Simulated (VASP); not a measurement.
Crystal: Mg3Sb2.

```
CELL_PARAMETERS angstrom
4.52007 0.00000 0.00000
-2.26004 3.91450 0.00000
0.00000 0.00000 7.14610
ATOMIC_POSITIONS crystal
Sb 0.66667 0.33333 0.76500
Sb 0.33333 0.66667 0.23500
Mg 0.00000 0.00000 0.00000
Mg 0.66667 0.33333 0.37000
Mg 0.33333 0.66667 0.63000
```

This cell differs from its parent crystal: volume scaled by 0.96.

Base run:

```yaml
Program: VASP 6.6.1
Functional: PBEsol
Potentials_or_basis: VASP PAW PBE potentials, release 64 (Sb, Mg)
Cutoff: 600 eV
k_mesh: 7 × 7 × 4
Occupations: fermi-dirac, width 0.05 eV
Spin: no spin polarisation
```

Its results: band gap on the k mesh 0.38 eV, indirect (least direct gap 1.34 eV); pressure 1.6 GPa; largest force 0.623 eV/Å.

Question: The run is repeated on the same cell with these changes: functional from PBEsol to PBE. What comes out?

Answer: Band gap on the k mesh 0.40 eV, indirect (least direct gap 1.39 eV); pressure 3.1 GPa; largest force 0.647 eV/Å.

PBE binds less tightly than PBEsol, so the same cell stands under more pressure.

Caveats: spin-orbit coupling is left out, which moves the levels of the heavy elements; the PAW data sets were made with another functional, which shifts forces and pressure a little (some runs).

A k mesh can miss the band edges.

Wall-clock times with 5 atoms in the input: PBE single point, 35 s on one MPI rank of Intel Xeon 6975P-C (Granite Rapids); PBEsol single point, 56 s on one MPI rank of Intel Xeon Platinum 8175M (Skylake/Cascade Lake). Launch command: `mpirun -np 1 vasp_std > vasp.out`. Each time covers all that its run computed. The hosts were shared, so the times are rough.
